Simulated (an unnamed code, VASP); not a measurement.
## MoSe in VASP and in the unnamed code

File INCAR:

```
ALGO     = Normal         # electronic algorithm
EDIFF    = 1E-6           # SCF threshold, eV
EDIFFG   = -0.05          # ionic threshold
ENCUT    = 600            # plane-wave cutoff, eV
GGA      = PS             # functional
IBRION   = 2              # ionic algorithm
ISIF     = 3              # what is computed and relaxed
ISMEAR   = 0              # smearing method
ISPIN    = 2              # spin polarisation
LASPH    = True           # aspherical terms in the spheres
LCHARG   = False          # write CHGCAR
LMAXMIX  = 4              # l up to which the mixer works
LORBIT   = 11             # projections on sites
LREAL    = False          # projectors in reciprocal space
LWAVE    = False          # write WAVECAR
MAGMOM   = 0.21 0.21 0 0  # initial moments
NELM     = 150            # most SCF steps
NSW      = 100            # ionic steps
PREC     = Accurate       # precision mode
SIGMA    = 0.1            # smearing width, eV
```

File KPOINTS:

```
k-points
0
Gamma
  6 6 4
```

File POSCAR:

```
MoSe
1.0
    3.6310508083      0.0000000000      0.0000000000
   -1.8155254042      3.1445822425      0.0000000000
    0.0000000000      0.0000000000      5.6281287529
Mo Se
2 2
Direct
    0.0000000000      0.0000000000      0.0000000000
    0.0000000000      0.0000000000      0.5000000000
    0.3333333333      0.6666666667      0.2500000000
    0.6666666667      0.3333333333      0.7500000000
```

Input for the unnamed code:

```yaml
crystal:
  lattice:
    - [3.6310508083, 0.0, 0.0]
    - [-1.8155254042, 3.1445822425, 0.0]
    - [0.0, 0.0, 5.6281287529]
  atoms:
    - { symbol: Mo, position: [0.0, 0.0, 0.0], spin: 0.21 }
    - { symbol: Mo, position: [0.0, 0.0, 0.5], spin: 0.21 }
    - { symbol: Se, position: [0.3333333333, 0.6666666667, 0.25] }
    - { symbol: Se, position: [0.6666666667, 0.3333333333, 0.75] }
basis:
  ecutwfc: 420
kpoints:
  mp_grid: { grid: [6, 6, 4] }
hamiltonian:
  xc: pbesol
scf:
  occupations: { method: gaussian, width: 0.1 }
output:
  forces: true
  stress: true
  eigenvalues: true
  populations: true
magnetization:
  spin_polarized: true
relax:
  adjacent_minimum: "off"
  f_tol: 0.05
  max_steps: 80
  cell: { stress_tol: 0.5 }
```

Alike in both runs: task relaxation of cell and atoms; functional PBEsol; k mesh 6 × 6 × 4; occupations gaussian, width 0.1 eV; collinear spin.

|  | VASP | unnamed code |
| --- | --- | --- |
| version | VASP 6.6.1 | unnamed code |
| potentials or method | VASP PAW PBE potentials, release 64 (Mo_sv, Se) | scalar-relativistic, plane waves, PAW |
| plane-wave cutoff (eV) | 600 | 420 |
| valence electrons in the cell | 40 | 60 |

|  | VASP | unnamed code | unnamed code less VASP |
| --- | --- | --- | --- |
| gap on the k mesh at the Fermi level, each at its own relaxed structure (eV) | none | none | - |
| net moment per atom (μB) | 0.00 | 0.00 | 0.000 |
| relaxed volume (Å³/atom) | 16.15 | 16.36 | +0.216 |
| relaxed length of the cell vector where the two differ most in proportion (Å) | 7.076 | 6.575 | -0.5016 |

VASP's potentials were made for PBE, not for PBEsol. A gap of «none» marks a metal or a gap that the smearing closes. One of these differences is far larger than is usual between the two programs; its cause wasn't traced. VASP's potentials hold 40 valence electrons a cell and the unnamed code's 60, so a difference there can come from the potentials and not from the codes. The unnamed code's warnings: seeded moment not kept.

Noted on VASP's run: too few bands were computed for a metal, which touches its energy and stress.

Run times:

|  | VASP | unnamed code |
| --- | --- | --- |
| wall time | not given | 107 s |
| run on | 1 core | 1 thread |
| processor | Intel Xeon 6975P-C (Granite Rapids) | AMD EPYC (Zen 3) |
| launch command | `mpirun -np 1 vasp_std > vasp.out` | `dft run input.yaml --threads 1 --pin off --max-ram 2560MiB --backend cpu --events-out ev --progress --plain --runs-dir out` |

Each time is that of a single run on a host shared with other jobs, which can slow it. The unnamed code's time covers its whole relaxation, of 8 steps. The unnamed code was a development build.
